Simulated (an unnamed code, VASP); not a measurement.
# Bi in VASP and in the unnamed code

```
Bi
1.0
     4.31490    0.00000    0.00000
    -2.15745    3.73681    0.00000
     0.00000    0.00000   27.05307
Bi
2
Direct
  0.33333 0.66667 0.31274
  0.66667 0.33333 0.37577
```

Alike in both runs: task single point; functional r2SCAN; k mesh 6 × 6 × 1; no spin polarisation.

|  | VASP | unnamed code |
| --- | --- | --- |
| version | VASP 6.6.1 | unnamed code |
| potentials or method | VASP PAW PBE potentials, release 64 (Bi_d) | plane waves, PAW |
| plane-wave cutoff (eV) | 440 | 500 |
| occupations | gaussian, width 0.01 eV | fixed |
| valence electrons in the cell | 30 | 30 |

VASP gave:

| Property | Result |
| --- | --- |
| gap on the k mesh at the Fermi level (eV) | 0.86 |

**Question.** Estimate the unnamed code's values.

**Answer.** gap on the k mesh at the Fermi level (eV): 0.88.

VASP's potentials were made for PBE, not for r2SCAN.

Spin-orbit coupling is off throughout.

Cost of the runs:

- unnamed code: 36 s of wall time on 2 threads of an AMD EPYC 7R13 (Zen 3), started by `dft run input.yaml --threads 2 --pin off --max-ram 29491MiB --backend cpu --events-out ev --progress --plain --runs-dir out`.

Each time is that of a single run on a host shared with other jobs, which can slow it. A time includes anything else that the run computed. The unnamed code was a development build.
